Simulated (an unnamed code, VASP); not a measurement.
**Ga: VASP beside the unnamed code**

INCAR

```
SYSTEM = Ga
  PREC = Accurate
  ENCUT = 520
  EDIFF = 1E-8
  ISMEAR = -1
  SIGMA = 0.05
  LREAL = .FALSE.
  LASPH = .TRUE.
  NELM = 80
  ALGO = Normal
  ISIF = 2
  LWAVE = .FALSE.
  LCHARG = .FALSE.
  GGA = PE
  LEFG = .TRUE.
  NBANDS = 12
```

The input KPOINTS:

```
Automatic mesh
0
G
  14 14 16
  0 0 0
```

The input POSCAR:

```
Ga
1.0
   -1.3676700000      1.4122500000      2.2290000000
    1.4122500000     -1.3676700000      2.2290000000
    1.3957500000      1.3957500000     -2.2009200000
Ga
1
Direct
    0.0000000000      0.0000000000      0.0000000000
```

Input for the unnamed code:

```yaml
crystal:
  lattice:
    - [-1.36767, 1.41225, 2.229]
    - [1.41225, -1.36767, 2.229]
    - [1.39575, 1.39575, -2.20092]
  atoms:
    - { symbol: Ga, position: [0.0, 0.0, 0.0] }
kpoints:
  mp_grid: { grid: [14, 14, 16] }
scf:
  occupations: { method: fermi_dirac, width: 0.05 }
hamiltonian:
  xc: pbe
  pseudopotentials: { kind: all_electron, datasets: crystal }
output:
  forces: true
  stress: true
  eigenvalues: true
  efg: { contact_densities: true }
```

Change from the starting cell: equal xy, yz and zx shear strains of +2 %, crystal datasets.

Alike in both runs: task electric field gradients; functional PBE; k mesh 14 × 14 × 16; occupations fermi-dirac, width 0.05 eV; no spin polarisation.

|  | VASP | unnamed code |
| --- | --- | --- |
| version | VASP 6.6.1 | unnamed code |
| potentials or method | VASP PAW PBE potentials, release 64 (Ga_d), cutoff 520 eV | all-electron PAW with datasets made for the crystal, scalar-relativistic |

|  | VASP | unnamed code | unnamed code less VASP |
| --- | --- | --- | --- |
| pressure (GPa) | 4.4 | 4.3 | -0.09 |
| traceless stress, the component that is largest in VASP (GPa) | -0.52 | -0.49 | +0.025 |
| size of Vzz on the site where it differs most (V/Å²) | 21.4 | 22.8 | +1.47 |

The unnamed code ran all-electron here, and VASP with PAW potentials.
